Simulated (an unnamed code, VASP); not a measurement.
**One calculation of CoO, two programs**

```
CELL_PARAMETERS angstrom
0.00000 2.13561 2.13561
2.13561 0.00000 2.13561
2.13561 2.13561 0.00000
ATOMIC_POSITIONS crystal
Co 0.00000 0.00000 0.00000
O 0.50000 0.50000 0.50000
```

Alike in both runs: task single point; functional PBE; k mesh 20 × 20 × 20; occupations gaussian, width 0.15 eV; collinear spin; Hubbard terms Co d U = 3.32 eV.

|  | VASP | unnamed code |
| --- | --- | --- |
| version | VASP 6.6.1 | unnamed code |
| potentials or method | VASP PAW PBE potentials, release 64 (Co_sv, O) | scalar-relativistic, plane waves, PAW |
| plane-wave cutoff (eV) | 700 | 520 |
| valence electrons in the cell | 23 | 23 |

|  | VASP | unnamed code | unnamed code less VASP |
| --- | --- | --- | --- |
| pressure (GPa) | -1.9 | 7.0 | +8.87 |
| net moment per atom (μB) | 1.50 | 1.50 | 0.000 |
| size of the moment on the site where the two differ most (μB) | 2.69 | 2.60 | -0.086 |

Site moments also hang on the region over which each program counts them. The programs project onto different local orbitals, so the same U acts differently, and such runs can settle in different states. The unnamed code's warnings: look outside group, minimisation memory short, reached outside group.

Cost of the runs:

- unnamed code: 6.2 min of wall time on 1 thread of an Intel Xeon Platinum 8488C (Sapphire Rapids), started by `dft run input.yaml --threads 1 --pin off --max-ram 2048MiB --backend cpu --events-out ev --progress --plain --runs-dir out`.

Each time is that of a single run on a shared host, so it is rough. A time includes anything else that the run computed. The unnamed code was a development build. These times show the scale of the cost.
